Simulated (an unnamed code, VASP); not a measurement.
One calculation of SiNi2, two programs

```
Ni Si
1.0
     3.83600    0.00000    0.00000
    -1.91800    3.32207    0.00000
     0.00000    0.00000    4.94800
Ni Si
4 2
Direct
  0.66667 0.33333 0.75000
  0.33333 0.66667 0.25000
  0.00000 0.00000 0.50000
  0.00000 0.00000 0.00000
  0.66667 0.33333 0.25000
  0.33333 0.66667 0.75000
```

Alike in both runs: functional BLYP; k mesh 8 × 8 × 6; occupations fermi-dirac, width 0.05 eV; collinear spin.

|  | VASP | unnamed code |
| --- | --- | --- |
| version | VASP 6.6.1 | unnamed code |
| potentials or method | VASP PAW PBE potentials, release 64 (Ni_sv_GW, Si) | unnamed-code PAW |
| plane-wave cutoff (eV) | 690 | 420 |
| valence electrons in the cell | 80 | 80 |
| task | single point | band structure |

VASP gave:

| Item | Value |
| --- | --- |
| gap on the k mesh at the Fermi level (eV) | none |
| pressure (GPa) | 21.0 |
| traceless stress, the component that is largest in VASP (GPa) | -2.16 |
| net moment per atom (μB) | 0.00 |

Question: Estimate the unnamed code's values.

Answer: gap on the k mesh at the Fermi level (eV): none; pressure (GPa): 21.1; traceless stress, the component that is largest in VASP (GPa): -1.99; net moment per atom (μB): 0.00.

VASP's potentials were made for PBE, not for BLYP. A gap of «none» marks a metal or a gap that the smearing closes.

Cost of the runs:

|  | VASP | unnamed code |
| --- | --- | --- |
| wall time | not given | 39 s |
| run on | 1 core | 2 threads |
| processor | Intel Xeon Platinum 8488C (Sapphire Rapids) | Intel Xeon at 2.1 GHz (Emerald Rapids) |
| launch command | `mpirun -np 1 vasp_std > vasp.out` | `dft run input.yaml --threads 2 --pin off --max-ram 5632MiB --backend cpu --events-out ev --progress --plain --runs-dir out` |

Each time is that of a single run on a host shared with other jobs, which can slow it. A time includes anything else that the run computed. The unnamed code was a development build.
